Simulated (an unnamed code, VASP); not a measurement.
# ScInSbP3 in VASP and in the unnamed code

File INCAR:

```
SYSTEM = ScInSbP3
PREC = Accurate
ENCUT = 520
EDIFF = 1E-6
ISMEAR = 0
SIGMA = 0.1
LREAL = .False.
LASPH = .True.
NELM = 60
ALGO = Normal
ISIF = 2
LWAVE = .False.
LCHARG = .False.
GGA = PE
NBANDS = 31
```

File KPOINTS:

```
regular mesh
0
Gamma
  4 4 4
  0 0 0
```

The input POSCAR:

```
ScInSbP3
1.0
    4.9947501600      0.0000000000      0.0000000000
    0.0000000000      4.9947501600      0.0000000000
    0.0000000000      0.0000000000      5.8762637800
Sc In Sb P
1 1 1 3
Direct
    0.0000000000      0.0000000000      0.0000000000
    0.5000000000      0.5000000000      0.5000000000
    0.0000000000      0.0000000000      0.5000000000
    0.0000000000      0.5000000000      0.0000000000
    0.5000000000      0.0000000000      0.0000000000
    0.5000000000      0.5000000000      0.0000000000
```

Input for the unnamed code:

```yaml
crystal:
  lattice:
    - [4.99475016, 0.0, 0.0]
    - [0.0, 4.99475016, 0.0]
    - [0.0, 0.0, 5.87626378]
  atoms:
    - { symbol: Sc, position: [0.0, 0.0, 0.0] }
    - { symbol: In, position: [0.5, 0.5, 0.5] }
    - { symbol: Sb, position: [0.0, 0.0, 0.5] }
    - { symbol: P, position: [0.0, 0.5, 0.0] }
    - { symbol: P, position: [0.5, 0.0, 0.0] }
    - { symbol: P, position: [0.5, 0.5, 0.0] }
basis:
  ecutwfc: 420
kpoints:
  mp_grid: { grid: [4, 4, 4] }
hamiltonian:
  xc: pbe
scf:
  occupations: { method: gaussian, width: 0.1 }
  lower_state_search: "off"
output:
  forces: true
  stress: true
  eigenvalues: true
```

Alike in both runs: task single point; functional PBE; k mesh 4 × 4 × 4; occupations gaussian, width 0.1 eV; no spin polarisation.

```csv
,VASP,unnamed code
version,VASP 6.6.1,unnamed code
potentials or method,"VASP PAW PBE potentials, release 64 (Sc_sv, In_d, Sb, P)","scalar-relativistic, plane waves, PAW"
plane-wave cutoff (eV),520,420
valence electrons in the cell,44,54
```

```csv
,VASP,unnamed code,unnamed code less VASP
gap on the k mesh at the Fermi level (eV),none,none,-
pressure (GPa),-1.2,-1.2,0.00
```

A gap of «none» marks a metal or a gap that the smearing closes. VASP's potentials hold 44 valence electrons a cell and the unnamed code's 54, so a difference there can come from the potentials and not from the codes.

Spin-orbit coupling is off throughout.

How long it took:

|  | VASP | unnamed code |
| --- | --- | --- |
| wall time | not given | 17 s |
| run on | 1 core | 1 thread |
| processor | virtual AMD Turin | AMD EPYC 7571 |
| launch command | `mpirun -np 1 vasp_std > vasp.out` | `dft run input.yaml --threads 1 --pin off --max-ram 2560MiB --backend cpu --events-out ev --progress --plain --runs-dir out` |

Each time is that of a single run on a host shared with other jobs, which can slow it. A time includes anything else that the run computed. The unnamed code was a development build.
